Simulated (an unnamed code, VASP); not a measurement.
ZnF2 in VASP and in the unnamed code

```
Zn F
1.0
     4.70251    0.00000    0.00000
     0.00000    4.70251    0.00000
     0.00000    0.00000    3.12735
Zn F
2 4
Direct
  0.50000 0.50000 0.50000
  0.00000 0.00000 0.00000
  0.69688 0.69688 0.00000
  0.80312 0.19688 0.50000
  0.30312 0.30312 0.00000
  0.19688 0.80312 0.50000
```

Alike in both runs: task single point; functional r2SCAN; k mesh 6 × 6 × 8; occupations gaussian, width 0.02 eV; no spin polarisation.

|  | VASP | unnamed code |
| --- | --- | --- |
| version | VASP 6.6.1 | unnamed code |
| potentials or method | VASP PAW PBE potentials, release 64 (Zn, F) | scalar-relativistic, plane waves, PAW |
| plane-wave cutoff (eV) | 660 | 500 |
| valence electrons in the cell | 52 | 52 |

The unnamed code gave:

* gap on the k mesh at the Fermi level (eV): 4.28
* least direct gap on the mesh (eV): 4.28
* pressure (GPa): 0.0
* traceless stress, the component that is largest in VASP (GPa): -0.02
* rms of the force components (eV/Å): 0.002

Task: Estimate VASP's values.

Result: gap on the k mesh at the Fermi level (eV): 4.22; least direct gap on the mesh (eV): 4.22; pressure (GPa): 0.3; traceless stress, the component that is largest in VASP (GPa): 0.14; rms of the force components (eV/Å): 0.005.

VASP's potentials were made for PBE, not for r2SCAN. Atom by atom the forces differ by 0.007 eV/Å (rms over components). The functional is the same, so the differences come from potentials, cutoffs and numerics.

How long it took:

|  | VASP | unnamed code |
| --- | --- | --- |
| wall time | not given | 6.4 s |
| run on | 1 core | 1 thread |
| processor | AMD EPYC 9R45 (Zen 5) | Intel Xeon 6975P-C (Granite Rapids) |
| launch command | `mpirun -np 1 vasp_std > vasp.out` | `dft run input.yaml --threads 1 --pin off --max-ram 2560MiB --backend cpu --events-out ev --progress --plain --runs-dir out` |

Each time is that of a single run on a host shared with other jobs, which can slow it. A run may also have computed things that aren't shown. The unnamed code was a development build.
